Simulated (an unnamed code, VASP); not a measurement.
TaH5 in VASP and in the unnamed code

File INCAR:

```
SYSTEM = TaH5
PREC = Accurate ; ENCUT = 600
EDIFF = 1E-7 ; ISMEAR = 0
SIGMA = 0.1 ; LREAL = .FALSE.
LASPH = .TRUE. ; NELM = 80
ALGO = Normal ; ISIF = 3
LWAVE = .FALSE. ; LCHARG = .FALSE.
GGA = PE ; IBRION = 2
NSW = 90 ; EDIFFG = -0.04
```

Contents of KPOINTS:

```
regular mesh
0
G
  4 4 4
  0 0 0
```

File POSCAR:

```
TaH5
1.0
    3.8053629500      0.0000000000      0.0000000000
    0.0000000000      3.8053629500      0.0000000000
    0.0000000000      0.0000000000      4.5814480200
Ta H
1 5
Direct
    0.0000000000      0.0000000000      0.0000000000
    0.7951586600      0.5000000000      0.5000000000
    0.2048413400      0.5000000000      0.5000000000
    0.5000000000      0.7951586600      0.5000000000
    0.5000000000      0.2048413400      0.5000000000
    0.5000000000      0.5000000000      0.0000000000
```

Input for the unnamed code:

```yaml
crystal:
  lattice:
    - [3.80536295, 0.0, 0.0]
    - [0.0, 3.80536295, 0.0]
    - [0.0, 0.0, 4.58144802]
  atoms:
    - { symbol: Ta, position: [0.0, 0.0, 0.0] }
    - { symbol: H, position: [0.79515866, 0.5, 0.5] }
    - { symbol: H, position: [0.20484134, 0.5, 0.5] }
    - { symbol: H, position: [0.5, 0.79515866, 0.5] }
    - { symbol: H, position: [0.5, 0.20484134, 0.5] }
    - { symbol: H, position: [0.5, 0.5, 0.0] }
basis:
  ecutwfc: 420
kpoints:
  mp_grid: { grid: [4, 4, 4] }
hamiltonian:
  xc: pbe
scf:
  occupations: { method: gaussian, width: 0.1 }
  lower_state_search: "off"
output:
  forces: true
  stress: true
  eigenvalues: true
relax:
  adjacent_minimum: "off"
  f_tol: 0.04
  max_steps: 70
  cell: { stress_tol: 0.4 }
```

Alike in both runs: task relaxation of cell and atoms; functional PBE; k mesh 4 × 4 × 4; occupations gaussian, width 0.1 eV; no spin polarisation.

```csv
,VASP,unnamed code
version,VASP 6.6.1,unnamed code
potentials or method,"VASP PAW PBE potentials, release 64 (Ta_pv, H), cutoff 600 eV","scalar-relativistic, plane waves, PAW"
valence electrons in the cell,16,18
```

The unnamed code gave:

```
gap on the k mesh at the Fermi level, each at its own relaxed structure (eV)  : none
relaxed volume (Å³/atom)                                                      : 5.40
relaxed length of the cell vector where the two differ most in proportion (Å) : 3.507
```

Task: What did VASP give for the same quantities?

Result: gap on the k mesh at the Fermi level, each at its own relaxed structure (eV): none; relaxed volume (Å³/atom): 5.12; relaxed length of the cell vector where the two differ most in proportion (Å): 2.957.

A gap of «none» marks a metal or a gap that the smearing closes. One of these differences is far larger than is usual between the two programs; its cause wasn't traced. VASP's potentials hold 16 valence electrons a cell and the unnamed code's 18, so a difference there can come from the potentials and not from the codes.

The k mesh is coarse, so the values compare programs but aren't converged. Neither program's run includes spin-orbit coupling. Noted on VASP's run: the volume moved by over 15 %.

Run times:

- unnamed code: 8.8 s of wall time on 1 thread of an Arm Neoverse V2, started by `dft run input.yaml --threads 1 --pin off --max-ram 2560MiB --backend cpu --events-out ev --progress --plain --runs-dir out`.

Each time is that of a single run on a shared host, so it is rough. The unnamed code's time covers its whole relaxation, of 9 steps. The unnamed code was a development build.
